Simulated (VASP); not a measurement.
# O (C2/m) in VASP: single point with PBE

Aim: the single point of O with PBE.

All numbers are computed with VASP 6.6.1; they aren't measurements. Logs are shortened: lines on timing, memory, paths and dates and some standing lists are left out, and cuts for length are marked.

## 1. The cell of the first run

It takes space group C2/m (No. 12, monoclinic). The conventional cell has a = 7.315 Å, b = 5.241 Å, c = 3.604 Å, α = 90.00°, β = 114.61°, γ = 90.00°. O (site symmetry m) has 1 O at 1.20 Å within 1.6 Å. O (site symmetry m) has 1 O at 1.20 Å within 1.6 Å. O (site symmetry 1) has 1 O at 1.20 Å within 1.6 Å.

## 2. Single point, PBE

File INCAR:

```
SYSTEM = O
ALGO     = Normal         ! electronic algorithm
EDIFF    = 1E-6           ! SCF threshold, eV
ENCUT    = 520            ! plane-wave cutoff, eV
GGA      = PE             ! functional
ISIF     = 2              ! what is computed and relaxed
ISMEAR   = 0              ! smearing method
LASPH    = .TRUE.         ! aspherical terms in the spheres
LCHARG   = .FALSE.        ! write CHGCAR
LREAL    = .FALSE.        ! projectors in reciprocal space
LWAVE    = .FALSE.        ! write WAVECAR
NBANDS   = 34             ! bands
NELM     = 80             ! most SCF steps
PREC     = Accurate       ! precision mode
SIGMA    = 0.05           ! smearing width, eV
```

File KPOINTS:

```
k-points
0
G
  8 8 10
  0 0 0
```

File POSCAR:

```
O
1.0
    3.6576868336     -2.6203476493      0.0049799586
    3.6576868336      2.6203476493      0.0049799586
   -1.5050281273      0.0000000000      3.2741676554
O
8
Direct
    0.8318535587      0.8318535587      0.1785104888
    0.1681464413      0.1681464413      0.8214895112
    0.2419092762      0.2419092762      0.1886255589
    0.7580907238      0.7580907238      0.8113744411
    0.7667788014      0.3066047182      0.1832298277
    0.6933952818      0.2332211986      0.8167701723
    0.2332211986      0.6933952818      0.8167701723
    0.3066047182      0.7667788014      0.1832298277
```

Potentials or basis: VASP PAW PBE potentials, release 64 (O).

The run is started by

```console
$ cat potpaw_PBE.64/O/POTCAR > POTCAR
$ mpirun -np 1 vasp_std > vasp.out
```

OUTCAR:

```text
SYSTEM = O
   EDIFF = 1E-6
   ENCUT = 520
   GGA = PE
   ISIF = 2
   ISMEAR = 0
   LASPH = .TRUE.
   LREAL = .FALSE.
   NELM = 80
   PREC = Accurate

 ion  position               nearest neighbor table
   1  0.832  0.832  0.179-   4 1.20
   2  0.168  0.168  0.821-   3 1.20
   3  0.242  0.242  0.189-   2 1.20
   4  0.758  0.758  0.811-   1 1.20
   5  0.767  0.307  0.183-   6 1.20
   6  0.693  0.233  0.817-   5 1.20
   7  0.233  0.693  0.817-   8 1.20
   8  0.307  0.767  0.183-   7 1.20

  LATTYP: Found a base centered monoclinic cell.
 ALAT       =     7.3153804474
 B/A-ratio  =     0.7163940873
 C/A-ratio  =     0.4925936405
 COS(beta)  =    -0.4164187108

  Lattice vectors:

 A1 = (   3.6576868336,  -2.6203476493,   0.0049799586)
 A2 = (   3.6576868336,   2.6203476493,   0.0049799586)
 A3 = (  -1.5050281273,   0.0000000000,   3.2741676554)

Analysis of symmetry for initial positions (statically):
=====================================================================
 Subroutine PRICEL returns:
 Original cell was already a primitive cell.

 Routine SETGRP: Setting up the symmetry group for a
 base centered monoclinic supercell.

 Subroutine GETGRP returns: Found  4 space group operations
 (whereof  4 operations were pure point group operations)
 out of a pool of  4 trial point group operations.

The static configuration has the point symmetry C_2h.

Analysis of symmetry for dynamics (positions and initial velocities):
=====================================================================
 Subroutine PRICEL returns:
 Original cell was already a primitive cell.

 Routine SETGRP: Setting up the symmetry group for a
 base centered monoclinic supercell.

 Subroutine GETGRP returns: Found  4 space group operations
 (whereof  4 operations were pure point group operations)
 out of a pool of  4 trial point group operations.

The dynamic configuration has the point symmetry C_2h.

 Subroutine INISYM returns: Found  4 space group operations
 (whereof  4 operations are pure point group operations),
 and found     1 'primitive' translations

[... 105 lines left out ...]
   NELM   =     80;   NELMIN=  2; NELMDL= -5     # of ELM steps
   EDIFF  = 0.1E-05   stopping-criterion for ELM
   LREAL  =      F    real-space projection
   EDIFFG = 0.1E-04   stopping-criterion for IOM
   NSW    =      0    number of steps for IOM
   IBRION =     -1    ionic relax: 0-MD 1-quasi-New 2-CG
   NFREE  =      0    steps in history (QN), initial steepest desc. (CG)
   ISIF   =      2    stress and relaxation
   ISYM   =      2    0-nonsym 1-usesym 2-fastsym
   POTIM  = 0.5000    time-step for ionic-motion
   TEBEG  =    0.0;   TEEND  =   0.0 temperature during run
   PSTRESS=    0.0 pullay stress
   NELECT =      48.0000    total number of electrons
   NUPDOWN=      -1.0000    fix difference up-down
   EMIN   =  10.00;   EMAX   =-10.00  energy-range for DOS
   EFERMI =   0.00;   METHOD = LEGACY
   ISMEAR =     0;   SIGMA  =   0.05  broadening in eV -4-tet -1-fermi 0-gaus
   EFERMI_NEDOS =   21; number of points for ismear=-14 and -15
   IALGO  =     38    algorithm
   IMIX   =      4    mixing-type and parameters
     AMIX     =   0.40;   BMIX     =  1.00
     AMIX_MAG =   1.60;   BMIX_MAG =  1.00
  volume/ion in A,a.u.               =       7.85        52.98
  Fermi-wavevector in a.u.,A,eV,Ry     =   1.496807  2.828556 30.482929  2.240432
  Thomas-Fermi vector in A             =   2.608776
   LORBIT       =      0    0 simple, 1 ext, 2 COOP (PROOUT), +10 PAW based schemes
   GGA     = PE    functional components
   LHFCALC =     F    Hartree Fock is set to
   AEXX    =    0.0000 exact exchange contribution
   IVDW    =     0    specifies the selected vdW correction
   LEPSILON=     F    determine dielectric tensor
   LRPA    =     F    only Hartree local field effects (RPA)
 non-spin polarized calculation
 Gauss-broadening in eV      SIGMA  =   0.05
  energy-cutoff  :      520.00
  volume of cell :       62.80
 maximum number of plane-waves:      1712
 NGX is ok and might be reduce to    36

 number of electron      48.0000002 magnetization

 Free energy of the ion-electron system (eV)
  ---------------------------------------------------
  ext. energy  EPLUGINS =         0.00000000
  ---------------------------------------------------
  free energy    TOTEN  =       -37.15127822 eV

  energy without entropy =      -37.15125812  energy(sigma->0) =      -37.15126817

 E-fermi :   3.6565     XC(G=0): -11.5157

 val. band max:        3.5871106445   @ k =   0.0000   0.0000   0.0000
 cond. band min:       3.7229582079   @ k =   0.5000   0.5000   0.0000
 fundamental gap:      0.1358475634
 Fermi energy:         3.6564841398

 k-point     1 :       0.0000    0.0000    0.0000
  band No.  band energies     occupation
      1     -25.1837      2.00000
      2     -23.6072      2.00000
      3     -23.5510      2.00000
      4     -22.6546      2.00000
      5     -11.2962      2.00000
      6     -10.2657      2.00000
[... 877 lines left out ...]
     33      17.1361      0.00000
     34      18.0209      0.00000

 [... further k-points ...]

------------------------ aborting loop because EDIFF is reached ----------------------------------------

  FORCE on cell =-STRESS in cart. coord.  units (eV):
  Direction    XX          YY          ZZ          XY          YZ          ZX
  --------------------------------------------------------------------------------------
  -------------------------------------------------------------------------------------
  Total       11.6100037     11.5916551     18.2308584      0.0000000      0.0000000     -0.0747690
  in kB      296.1930634    295.7249562    465.1035387      0.0000000      0.0000000     -1.9074983
  external PRESSURE =     352.3405194 kB  Pullay stress =       0.0000000 kB

 VOLUME and BASIS-vectors are now :
 -----------------------------------------------------------------------------
  energy-cutoff  :      520.00
  volume of cell :       62.80
      direct lattice vectors                 reciprocal lattice vectors
     3.657686834 -2.620347649  0.004979959     0.136612919 -0.190814375  0.062796505
     3.657686834  2.620347649  0.004979959     0.136612919  0.190814375  0.062796505
    -1.505028127  0.000000000  3.274167655    -0.000415572  0.000000000  0.305230110

 POSITION                                       TOTAL-FORCE (eV/Angst)
 -----------------------------------------------------------------------------------
      5.81666      0.00000      0.59276        -0.028233      0.000000      1.416350
     -0.00631      0.00000      2.69137         0.028233      0.000000     -1.416350
      1.48577      0.00000      0.62000        -0.001873      0.000000      1.418161
      4.32458      0.00000      2.66413         0.001873      0.000000     -1.418161
      3.65033     -1.20582      0.60527        -0.017498      0.011811      1.444366
      2.16001     -1.20582      2.67886         0.017498      0.011811     -1.444366
      2.16001      1.20582      2.67886         0.017498     -0.011811     -1.444366
      3.65033      1.20582      0.60527        -0.017498     -0.011811      1.444366
 -----------------------------------------------------------------------------------
    total drift:                                0.000000      0.000000     -0.000000

  FREE ENERGIE OF THE ION-ELECTRON SYSTEM (eV)
  ---------------------------------------------------
  free  energy   TOTEN  =       -37.1512782218 eV

  energy  without entropy=      -37.1512581235  energy(sigma->0) =      -37.15126817
```

OSZICAR:

```text
N       E                     dE             d eps       ncg     rms          rms(c)
DAV:   1     0.282470610979E+03    0.28247E+03   -0.28883E+04 12672   0.142E+03
DAV:   2    -0.248010234854E+02   -0.30727E+03   -0.28642E+03 14940   0.339E+02
DAV:   3    -0.384547899762E+02   -0.13654E+02   -0.13458E+02 15944   0.714E+01
DAV:   4    -0.385579669531E+02   -0.10318E+00   -0.10309E+00 14796   0.680E+00
DAV:   5    -0.385586920182E+02   -0.72507E-03   -0.72492E-03 14918   0.539E-01    0.971E+00
DAV:   6    -0.373831061365E+02    0.11756E+01   -0.11474E+00 13942   0.754E+00    0.515E+00
DAV:   7    -0.371827094280E+02    0.20040E+00   -0.11222E+00 14718   0.743E+00    0.232E+00
DAV:   8    -0.371494406930E+02    0.33269E-01   -0.10225E-01 14704   0.292E+00    0.917E-01
DAV:   9    -0.371514353960E+02   -0.19947E-02   -0.28871E-02 14006   0.110E+00    0.284E-01
DAV:  10    -0.371512479706E+02    0.18743E-03   -0.21759E-03 14214   0.343E-01    0.451E-02
DAV:  11    -0.371512785986E+02   -0.30628E-04   -0.27689E-04 14096   0.107E-01    0.223E-02
DAV:  12    -0.371512782218E+02    0.37688E-06   -0.63472E-06 14828   0.194E-02
   1 F= -.37151278E+02 E0= -.37151268E+02  d E =-.200982E-04
```

stdout:

```text
POSCAR found type information on POSCAR O
 POSCAR found :  1 types and       8 ions
 scaLAPACK will be used
 LDA part: xc-table for (Slater+PW92), standard interpolation
 POSCAR, INCAR and KPOINTS ok, starting setup
 FFT: planning ... GRIDC
 FFT: planning ... GRID_SOFT
 FFT: planning ... GRID
 WAVECAR not read
 entering main loop
```

It took 4.2 min on 1 thread of Intel Xeon Platinum 8259CL at 2.50GHz (Skylake/Cascade Lake), shared host; peak memory 0.35 GiB.

Results:

```yaml
Free_energy: -37.1513 eV
Pressure: 35.2 GPa
Largest_force: 1.445 eV/Å
Band_gap_on_the_k_mesh: 0.14 eV (least direct gap 0.59 eV)
```

Forces in eV/Å, atoms in the order of the input:
```
O   -0.028  0.000  1.416
O    0.028  0.000 -1.416
O   -0.002  0.000  1.418
O    0.002  0.000 -1.418
O   -0.017  0.012  1.444
O    0.017  0.012 -1.444
O    0.017 -0.012 -1.444
O   -0.017 -0.012  1.444
```

Stress tensor (GPa, compression positive):
```
29.62  0.00 -0.19
 0.00 29.57  0.00
-0.19  0.00 46.51
```

Caveat: the standard files for N, O and F lose accuracy on very short bonds; spin is off for a triplet molecule; the stress differs along the axes, from 30 to 47 GPa; this functional lacks dispersion, which holds the molecules together, so the pressure and a relaxed volume are unreliable; forces of over 1 eV/Å act on the atoms, so gaps and moduli don't describe the material at rest.
